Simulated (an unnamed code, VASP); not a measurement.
Ba in VASP and in the unnamed code

```
CELL_PARAMETERS angstrom
-2.48968 2.48968 2.48968
2.48968 -2.48968 2.48968
2.48968 2.48968 -2.48968
ATOMIC_POSITIONS crystal
Ba 0.00000 0.00000 0.00000
```

Change from the starting cell: volume scaled by 0.98.

Alike in both runs: task single point; functional RPBE; dispersion D3(BJ); k mesh 6 × 6 × 6; occupations fermi-dirac, width 0.1 eV; non-collinear spin.

|  | VASP | unnamed code |
| --- | --- | --- |
| version | VASP 6.6.1 | unnamed code |
| potentials or method | VASP PAW PBE potentials, release 64 (Ba_sv), cutoff 520 eV | all-electron LAPW, scalar-relativistic |

VASP gave:

```
gap on the k mesh at the Fermi level (eV) : none
pressure (GPa)                            : -5.7
net moment per atom (μB)                  : 0.00
```

What did the unnamed code give for the same quantities?

gap on the k mesh at the Fermi level (eV): none; pressure (GPa): -5.8; net moment per atom (μB): 0.00.

VASP's potentials were made for PBE, not for RPBE. A gap of «none» marks a metal or a gap that the smearing closes. The unnamed code ran all-electron here, and VASP with PAW potentials.

Spin-orbit coupling is off throughout. Noted on the unnamed code's run: the k mesh is thin for a metal, which can move the energy by tens of meV per atom.

Run times:

|  | VASP | unnamed code |
| --- | --- | --- |
| wall time | not given | 8 s |
| run on | 1 core | 1 thread |
| processor | AMD EPYC 9R45 (Zen 5) | Intel Xeon Platinum 8488C (Sapphire Rapids) |
| launch command | `mpirun -np 1 vasp_ncl > vasp.out` | `dft run input.yaml --threads 1 --pin off --max-ram 2560MiB --backend cpu --events-out ev --progress --plain --runs-dir out` |

Each run was timed once on a host shared with other jobs, which can slow it. A time includes anything else that the run computed. The unnamed code was a development build. These times show the scale of the cost.
